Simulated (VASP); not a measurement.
**CaO: single point with PBEsol**

CaO:

```xyz
2
Lattice="0.0000 2.3836 2.3836 2.3836 0.0000 2.3836 2.3836 2.3836 0.0000" Properties=species:S:1:pos:R:3 pbc="T T T"
Ca    0.0000    0.0000    0.0000
O     2.3836    2.3836    2.3836
```

| Property | Result |
| --- | --- |
| Program | VASP 6.6.1 |
| Task | single point |
| Functional | PBEsol |
| Potentials or basis | VASP PAW PBE potentials, release 64 (Ca_sv, O) |
| Cutoff | 600 eV |
| k mesh | 8 × 8 × 8 |
| Occupations | gaussian, width 0.02 eV |
| Spin | no spin polarisation |
| Dipole correction | no |
| Further INCAR settings | ALGO = Normal; EDIFF = 1e-06; NBANDS = 15 |

```
Pressure               : 0.5 GPa
Band gap on the k mesh : 3.52 eV (least direct gap 3.89 eV)
```

Levels at points of the mesh, in eV from the valence-band top:
```csv
k point,band 4,band 5,band 6,band 7,band 8,band 9,band 10,band 11,band 12,band 13
"(0.00, 0.00, 0.00)",-18.11,-15.49,0.00,0.00,0.00,4.76,6.25,6.25,6.25,7.83
"(0.50, 0.00, 0.00)",-18.17,-14.14,-2.75,-1.27,-1.27,7.13,8.51,8.51,8.52,10.68
"(0.50, 0.50, 0.00)",-18.37,-15.25,-1.31,-0.37,-0.37,3.52,8.23,9.07,9.76,9.76
```

Wall time 30 s on 1 thread of Intel Xeon 8259CL, on a shared host, peak memory 0.16 GiB.

Caveat: the PAW data sets were made with another functional, which shifts forces and pressure a little. A k mesh can miss the band edges.
